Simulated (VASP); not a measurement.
A run of VASP 6.6.1 is set up as follows.

INCAR

```
ALGO     = Normal         # electronic algorithm
EDIFF    = 1E-6           # SCF threshold, eV
ENCUT    = 520            # plane-wave cutoff, eV
GGA      = PS             # functional
ISIF     = 2              # what is computed and relaxed
ISMEAR   = -1             # smearing method
LASPH    = True           # aspherical terms in the spheres
LCHARG   = False          # write CHGCAR
LREAL    = False          # projectors in reciprocal space
LWAVE    = False          # write WAVECAR
NBANDS   = 54             # bands
NELM     = 60             # most SCF steps
PREC     = Accurate       # precision mode
SIGMA    = 0.05           # smearing width, eV
```

Contents of KPOINTS:

```
k-points
0
Gamma
  1 1 1
```

File POSCAR:

```
Cl
1.0
    7.3986360000      0.0000000000      0.0000000000
    0.0000000000      7.3986360000      0.0000000000
    0.0000000000      0.0000000000      7.3986360000
Cl
12
Direct
    0.0347766805      0.1356466246     -0.1710180093
    0.2183375422      0.3431037829     -0.1548663835
    0.7919567877      0.9226160065      0.8042698681
    0.9592308636      0.6334275669      0.8353566793
    0.3318719829      0.2743478663      0.4024660762
    0.3354266922     -0.0201388472      0.4087239864
    0.9789642307      0.6293997975      0.4739251938
    0.9590957036      0.6365903121      0.1526767907
    0.3292769100      0.6231689192      0.4516373018
    0.6285888372      0.6169110090      0.4515291738
    0.5523991179      0.1661387315      0.7997960705
    0.7132666075      0.3829084172      0.8238680751
```

Potentials or basis: VASP PAW PBE potentials, release 64 (Cl).

Launch:

```console
$ cat potpaw_PBE.64/Cl/POTCAR > POTCAR
$ mpirun -np 1 vasp_gam > vasp.out
```

What does it give for the largest force?

0.817 eV/Å.

Estimate the pressure.

-2.2 GPa.

Forces on the atoms (eV/Å):
```
Cl  -0.150  0.081 -0.037
Cl  -0.075  0.017 -0.058
Cl   0.057 -0.221  0.086
Cl   0.058 -0.062 -0.221
Cl  -0.060 -0.117  0.276
Cl  -0.097 -0.041  0.333
Cl  -0.609 -0.107 -0.535
Cl   0.341 -0.069  0.269
Cl  -0.008  0.110 -0.530
Cl   0.353  0.297  0.190
Cl   0.145  0.188  0.194
Cl   0.045 -0.076  0.032
```

Caveat: the k points lie up to 0.85 Å⁻¹ apart; the PAW data sets were made with another functional, which shifts forces and pressure a little.

The PBEsol single point behind this (12 atoms in its input) took 52 s (wall time) on one MPI rank of Intel Xeon Platinum 8259CL (Skylake/Cascade Lake). The host was shared with other jobs.
